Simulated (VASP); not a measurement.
Nb2Te6Mo: single point with PBE

Nb2Te6Mo:

```
Nb Te Mo
1.0
     6.26771    0.00000    0.00000
    -3.13385    5.42799    0.00000
     0.00000    0.00000    7.83938
Nb Te Mo
2 6 1
Direct
  0.33333 0.66667 0.00000
  0.66667 0.33333 0.00000
  0.67094 0.00000 0.76398
  0.32906 0.32906 0.76398
  0.00000 0.67094 0.76398
  0.32906 0.00000 0.23602
  0.00000 0.32906 0.23602
  0.67094 0.67094 0.23602
  0.00000 0.00000 0.00000
```

```yaml
Program: VASP 6.6.1
Task: single point
Functional: PBE
Potentials_or_basis: VASP PAW PBE potentials, release 64 (Nb_sv, Te, Mo_sv)
Cutoff: 500 eV
k_mesh: 6 × 6 × 4
Occupations: gaussian, width 0.2 eV
Spin: no spin polarisation
Dipole_correction: no
Further_INCAR_settings: ALGO = Normal; EDIFF = 1e-06; NBANDS = 48
```

| Property | Result |
| --- | --- |
| Pressure | 0.0 GPa |
| Largest force | 0.014 eV/Å |
| Band gap on the k mesh | zero (bands 38 and 39 overlap by 1.49 eV) |

Forces in eV/Å, atoms in the order of the input:
```
Nb   0.000  0.000  0.000
Nb   0.000  0.000  0.000
Te  -0.008  0.000 -0.011
Te   0.004  0.007 -0.011
Te   0.004 -0.007 -0.011
Te   0.008  0.000  0.011
Te  -0.004  0.007  0.011
Te  -0.004 -0.007  0.011
Mo   0.000  0.000  0.000
```

Stress tensor (GPa, compression positive):
```
-0.07  0.00  0.00
 0.00 -0.07  0.00
 0.00  0.00  0.06
```

Levels at points of the mesh, in eV from the Fermi level:
| k point | band 36 | band 37 | band 38 | band 39 | band 40 | band 41 |
| --- | --- | --- | --- | --- | --- | --- |
| (0.00, 0.00, 0.00) | -0.14 | -0.14 | 0.86 | 0.86 | 0.95 | 1.20 |
| (0.50, 0.00, 0.00) | -1.08 | -0.57 | -0.38 | -0.02 | 0.69 | 0.98 |
| (0.00, 0.00, 0.50) | -0.15 | -0.15 | 0.61 | 0.61 | 0.91 | 0.91 |
| (0.50, 0.00, 0.50) | -1.27 | -0.49 | -0.13 | 0.25 | 0.45 | 0.73 |

It took 8.8 min on 1 thread of Oxide Virtual Turin-like Processor, with other jobs on the host, peak memory 0.5 GiB.

Caveat: spin-orbit coupling is left out, which moves the levels of the heavy elements; this functional lacks dispersion, which binds layers or chains, so the pressure and a relaxed spacing across them are unreliable.
